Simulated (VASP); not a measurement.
Input of a VASP 6.6.1 run:

The input POSCAR:

```
ZnSe
1.0
    0.0000000000      2.8700000000      2.8700000000
    2.8700000000      0.0000000000      2.8700000000
    2.8700000000      2.8700000000      0.0000000000
Zn Se
1 1
Direct
    0.0000000000      0.0000000000      0.0000000000
    0.2500000000      0.2500000000      0.2500000000
```

File INCAR.step1:

```
SYSTEM = ZnSe
PREC = Accurate
ENCUT = 550
ISMEAR = -1
SIGMA = 0.02
LREAL = .FALSE.
LASPH = .TRUE.
NELM = 120
NBANDS = 16
GGA = PE
ALGO = Normal
EDIFF = 1E-5
LWAVE = .TRUE.
LCHARG = .FALSE.
GGA_COMPAT = .FALSE.
```

File INCAR.step2:

```
SYSTEM = ZnSe
PREC = Accurate
ENCUT = 550
EDIFF = 1E-6
ISMEAR = -1
SIGMA = 0.02
LREAL = .FALSE.
LASPH = .TRUE.
NELM = 120
ALGO = Normal
ISIF = 2
LWAVE = .FALSE.
LCHARG = .FALSE.
METAGGA = R2SCAN
LMIXTAU = .TRUE.
NBANDS = 16
ISTART = 1
GGA_COMPAT = .FALSE.
```

The input KPOINTS:

```
regular mesh
0
G
  6 6 6
  0 0 0
```

Potentials or basis: VASP PAW PBE potentials, release 64 (Zn, Se).

Command:

```console
$ cat potpaw_PBE.64/Zn/POTCAR potpaw_PBE.64/Se/POTCAR > POTCAR
$ cp INCAR.step1 INCAR
$ mpirun -np 1 vasp_std > vasp.out
$ cp INCAR.step2 INCAR
$ mpirun -np 1 vasp_std > vasp.out
```

(1) Predict the pressure.

(2) What does it give for the band gap on the k mesh?

## Answers

(1) -2.3 GPa.

(2) 1.70 eV.

Caveat: the PAW data sets were made with another functional, which shifts forces and pressure a little.

Time and hardware: the r2SCAN single point behind this (2 atoms in its input) needed 2.5 min (wall time) on one MPI rank of Intel Xeon 8481C. The host was shared with other jobs, which can slow a run.
